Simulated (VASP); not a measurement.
Wanted: the native input for a VASP 6.6.1 run.

| Quantity | Value |
| --- | --- |
| Task | single point |
| Functional | PBE |
| Potentials or basis | VASP PAW PBE potentials, release 64 (Cu, O) |
| Cutoff | 600 eV |
| k mesh | 8 × 8 × 8 |
| Occupations | gaussian, width 0.02 eV |
| Spin | no spin polarisation |
| Dipole correction | no |
| Further INCAR settings | ALGO = Normal; EDIFF = 1e-06; NBANDS = 37 |

The structure of Cu2O lies in POSCAR:

```
Cu2O
1.0
    4.3842058658      0.0000000000      0.0000000000
    0.0000000000      4.3842058658      0.0000000000
    0.0000000000      0.0000000000      4.2466621524
Cu O
4 2
Direct
    0.2500000000      0.2500000000      0.2500000000
    0.2500000000      0.7500000000      0.7500000000
    0.7500000000      0.7500000000      0.2500000000
    0.7500000000      0.2500000000      0.7500000000
    0.0000000000      0.0000000000      0.0000000000
    0.5000000000      0.5000000000      0.5000000000
```

This cell differs from its parent crystal: biaxial strain in the a-b plane: +2.0 %.

These files were run (other wordings do the same):

INCAR

```
PREC = Accurate
ENCUT = 600
EDIFF = 1E-6
ISMEAR = 0
SIGMA = 0.02
LREAL = False
LASPH = True
NELM = 120
ALGO = Normal
ISIF = 2
LWAVE = False
LCHARG = True
GGA = PE
LELF = True
LVHAR = True
NBANDS = 37
GGA_COMPAT = False
```

KPOINTS

```
regular mesh
0
Gamma
  8 8 8
```

Potentials or basis: VASP PAW PBE potentials, release 64 (Cu, O).

Launch:

```sh
$ cat potpaw_PBE.64/Cu/POTCAR potpaw_PBE.64/O/POTCAR > POTCAR
$ mpirun -np 1 vasp_std > vasp.out
```

Results of the run:

* Pressure: -2.4 GPa
* Band gap on the k mesh: 0.38 eV

Caveat: the cell differs from its parent crystal (biaxial strain in the a-b plane: +2.0 %); semilocal functionals underestimate gaps, and a narrow one can read as zero.

Wall time 6.9 min on 1 thread of Oxide Virtual Turin-like Processor (shared host), peak memory 0.31 GiB.
